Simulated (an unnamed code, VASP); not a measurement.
## Two plane-wave programs on HC4

```
C H
1.0
     4.93140    0.00000    0.00000
    -2.46570    4.27072    0.00000
     0.00000    0.00000   18.00000
C H
8 2
Direct
  0.16667 0.33333 0.22222
  0.16667 0.83333 0.22222
  0.66667 0.33333 0.22222
  0.66667 0.83333 0.22222
  0.33333 0.16667 0.22222
  0.33333 0.66667 0.22222
  0.83333 0.16667 0.22222
  0.83333 0.66667 0.22222
  0.17396 0.17396 0.28278
  0.32604 0.32604 0.28278
```

Alike in both runs: task single point; functional PBE; dispersion D3(BJ); k mesh 6 × 6 × 1; occupations gaussian, width 0.1 eV; no spin polarisation.

```csv
,VASP,unnamed code
version,VASP 6.6.1,unnamed code
potentials or method,"VASP PAW PBE potentials, release 64 (C, H)","scalar-relativistic, plane waves, PAW"
plane-wave cutoff (eV),520,420
valence electrons in the cell,34,34
```

VASP gave:

| Property | Result |
| --- | --- |
| gap on the k mesh at the Fermi level (eV) | none |
| rms of the force components (eV/Å) | 2.340 |
| work function, face that differs most (eV) | 3.89 |

Q: Which values does the unnamed code return?

A: gap on the k mesh at the Fermi level (eV): none; rms of the force components (eV/Å): 2.337; work function, face that differs most (eV): 3.89.

Atom by atom the forces differ by 0.005 eV/Å (rms over components). A gap of «none» marks a metal or a gap that the smearing closes. The unnamed code's warnings: structure snapped to symmetry.

Run times:

- unnamed code: 12 s of wall time on 1 thread of an Arm Neoverse V2, started by `dft run input.yaml --threads 1 --pin off --max-ram 3072MiB --backend cpu --events-out ev --progress --plain --runs-dir out`.

Each run was timed once on a shared host, so it is rough. A time includes anything else that the run computed. The unnamed code was a development build.
